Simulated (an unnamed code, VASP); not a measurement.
**One calculation of GdO, two programs**

```
CELL_PARAMETERS angstrom
2.80181 0.00000 0.00000
0.00000 2.80181 0.00000
0.00000 0.00000 2.80181
ATOMIC_POSITIONS crystal
Gd 0.00000 0.00000 0.00000
O 0.50000 0.50000 0.50000
```

Alike in both runs: task relaxation of cell and atoms; functional PBEsol; k mesh 9 × 9 × 9; occupations fermi-dirac, width 0.05 eV; collinear spin.

|  | VASP | unnamed code |
| --- | --- | --- |
| version | VASP 6.6.1 | unnamed code |
| potentials or method | VASP PAW PBE potentials, release 64 (Gd, O) | unnamed-code PAW |
| plane-wave cutoff (eV) | 600 | 420 |
| valence electrons in the cell | 24 | 24 |

```csv
,VASP,unnamed code,unnamed code less VASP
"gap on the k mesh at the Fermi level, each at its own relaxed structure (eV)",none,none,-
net moment per atom (μB),3.58,3.58,-0.005
size of the moment on the site where the two differ most (μB),6.84,6.88,+0.040
relaxed volume (Å³/atom),13.07,13.02,-0.042
relaxed cell length with the largest relative difference (Å),2.968,2.964,-0.0032
```

VASP's potentials were made for PBE, not for PBEsol. Site moments also hang on the region over which each program counts them. A gap of «none» marks a metal or a gap that the smearing closes.

Neither program's run includes spin-orbit coupling. Noted on VASP's run: the volume moved by over 15 %. Noted on the unnamed code's run: the volume moved by over 15 %; the plane-wave basis is chosen anew once the cell has moved, so the energies of steps on either side of that aren't comparable.

Cost of the runs:

|  | VASP | unnamed code |
| --- | --- | --- |
| wall time | not given | 24 s |
| run on | 1 core | 2 threads |
| processor | Intel Xeon 6975P-C (Granite Rapids) | Intel Xeon at 2.7 GHz |
| launch command | `mpirun -np 1 vasp_std > vasp.out` | `dft run input.yaml --threads 2 --pin off --max-ram 5632MiB --backend cpu --events-out ev --progress --plain --runs-dir out` |

Each time is that of a single run on a host shared with other jobs, which can slow it. The unnamed code's time covers its whole relaxation, of 8 steps. The unnamed code was a development build. These times show the scale of the cost.
